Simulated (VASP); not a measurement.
Wanted: the native input for a VASP 6.6.1 run.

* Task: single point
* Functional: r2SCAN
* Potentials or basis: VASP PAW PBE potentials, release 64 (Y_sv, N)
* Cutoff: 660 eV
* k mesh: 6 × 6 × 6
* Occupations: gaussian, width 0.01 eV
* Spin: no spin polarisation
* Dipole correction: no
* Further INCAR settings: ALGO = Normal; EDIFF = 1e-06; NBANDS = 15

Crystal: YN.

```xyz
2
Lattice="0.0000 2.6337 2.6337 2.6337 0.0000 2.6337 2.6337 2.6337 0.0000" Properties=species:S:1:pos:R:3 pbc="T T T"
Y     0.0000    0.0000    0.0000
N     1.3169    1.3169    1.3169
```

One way to write it, as run:

POSCAR

```
YN
1.0
    0.0000000000      2.6337218759      2.6337218759
    2.6337218759      0.0000000000      2.6337218759
    2.6337218759      2.6337218759      0.0000000000
Y N
1 1
Direct
    0.0000000000      0.0000000000      0.0000000000
    0.2500000000      0.2500000000      0.2500000000
```

INCAR.step1

```
SYSTEM = YN
PREC = Accurate
ENCUT = 660
ISMEAR = 0
SIGMA = 0.01
LREAL = .FALSE.
LASPH = .TRUE.
NELM = 120
NBANDS = 15
GGA = PE
ALGO = Normal
EDIFF = 1E-5
LWAVE = .TRUE.
LCHARG = .FALSE.
GGA_COMPAT = .FALSE.
```

INCAR.step2

```
SYSTEM = YN
PREC = Accurate
ENCUT = 660
EDIFF = 1E-6
ISMEAR = 0
SIGMA = 0.01
LREAL = .FALSE.
LASPH = .TRUE.
NELM = 120
ALGO = Normal
ISIF = 2
LWAVE = .FALSE.
LCHARG = .FALSE.
METAGGA = R2SCAN
LMIXTAU = .TRUE.
NBANDS = 15
ISTART = 1
GGA_COMPAT = .FALSE.
```

KPOINTS

```
regular mesh
0
G
  6 6 6
  0 0 0
```

Potentials or basis: VASP PAW PBE potentials, release 64 (Y_sv, N).

Command:

```bash
$ cat potpaw_PBE.64/Y_sv/POTCAR potpaw_PBE.64/N/POTCAR > POTCAR
$ cp INCAR.step1 INCAR
$ mpirun -np 1 vasp_std > vasp.out
$ cp INCAR.step2 INCAR
$ mpirun -np 1 vasp_std > vasp.out
```

Results of the run:

```
Pressure               : 0.0 GPa
Band gap on the k mesh : 2.52 eV (least direct gap 2.61 eV)
```

Caveat: the PAW data sets were made with another functional, which shifts forces and pressure a little.

Run time: 54 s on 1 thread of Intel(R) Xeon(R) Platinum 8259CL CPU @ 2.50GHz (Skylake/Cascade Lake) (shared host), peak memory 0.2 GiB.
